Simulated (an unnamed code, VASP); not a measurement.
**One calculation of Au3C, two programs**

```
CELL_PARAMETERS angstrom
2.94020 0.00000 0.00000
-1.47010 2.54629 0.00000
0.00000 0.00000 21.89749
ATOMIC_POSITIONS crystal
Au 0.66667 0.33333 0.18267
Au 0.33333 0.66667 0.29452
Au 0.00000 0.00000 0.40632
C 0.33333 0.66667 0.47711
```

Alike in both runs: task single point; functional PBE; k mesh 9 × 9 × 1; occupations gaussian, width 0.1 eV; no spin polarisation.

```csv
,VASP,unnamed code
version,VASP 6.6.1,unnamed code
potentials or method,"VASP PAW PBE potentials, release 64 (Au, C)","scalar-relativistic, plane waves, PAW"
plane-wave cutoff (eV),520,420
valence electrons in the cell,37,61
```

|  | VASP | unnamed code | unnamed code less VASP |
| --- | --- | --- | --- |
| gap on the k mesh at the Fermi level (eV) | none | none | - |
| rms of the force components (eV/Å) | 0.602 | 0.608 | +0.0058 |

Atom by atom the forces differ by 0.006 eV/Å (rms over components). A gap of «none» marks a metal or a gap that the smearing closes. The functional is the same, so the differences come from potentials, cutoffs and numerics. VASP's potentials hold 37 valence electrons a cell and the unnamed code's 61, so a difference there can come from the potentials and not from the codes.

Spin-orbit coupling is off throughout.

Run times:

|  | VASP | unnamed code |
| --- | --- | --- |
| wall time | not given | 4.9 s |
| run on | 1 core | 1 thread |
| processor | Intel Xeon Platinum 8259CL (Skylake/Cascade Lake) | Intel Xeon Platinum 8488C (Sapphire Rapids) |
| launch command | `mpirun -np 1 vasp_std > vasp.out` | `dft run input.yaml --threads 1 --pin off --max-ram 3072MiB --backend cpu --events-out ev --progress --plain --runs-dir out` |

Each time is that of a single run on a host shared with other jobs, which can slow it. A run may also have computed things that aren't shown. The unnamed code was a development build.
